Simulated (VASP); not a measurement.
InP, 2 atoms in the cell. Symmetry: F-43m, No. 216, cubic system. The conventional cell has a = 5.856 Å, b = 5.856 Å, c = 5.856 Å, α = 90.00°, β = 90.00°, γ = 90.00°. In (site symmetry -43m) has 4 P at 2.54 Å within 3.3 Å. P (site symmetry -43m) has 4 In at 2.54 Å within 3.3 Å. 

```yaml
Program: VASP 6.6.1
Task: single point
Functional: LDA
Potentials_or_basis: VASP PAW LDA potentials, release 64 (In_d, P)
Cutoff: 500 eV
k_mesh: 8 × 8 × 8
Occupations: gaussian, width 0.01 eV
Spin: no spin polarisation
Dipole_correction: no
Further_INCAR_settings: ALGO = Normal; EDIFF = 1e-06; NBANDS = 16
```

Potentials or basis: VASP PAW LDA potentials, release 64 (In_d, P).

Launch:

```sh
$ cat potpaw_LDA.64/In_d/POTCAR potpaw_LDA.64/P/POTCAR > POTCAR
$ mpirun -np 1 vasp_std > vasp.out
```

Hardware: 1 thread of Intel(R) Xeon(R) Platinum 8259CL CPU @ 2.50GHz (Skylake/Cascade Lake) (shared host).

How long does it take, and how much memory?

It took 28 s on 1 thread of Intel(R) Xeon(R) Platinum 8259CL CPU @ 2.50GHz (Skylake/Cascade Lake), on a shared host, peak memory 0.15 GiB. Counts: scf iterations 13, k points 29.
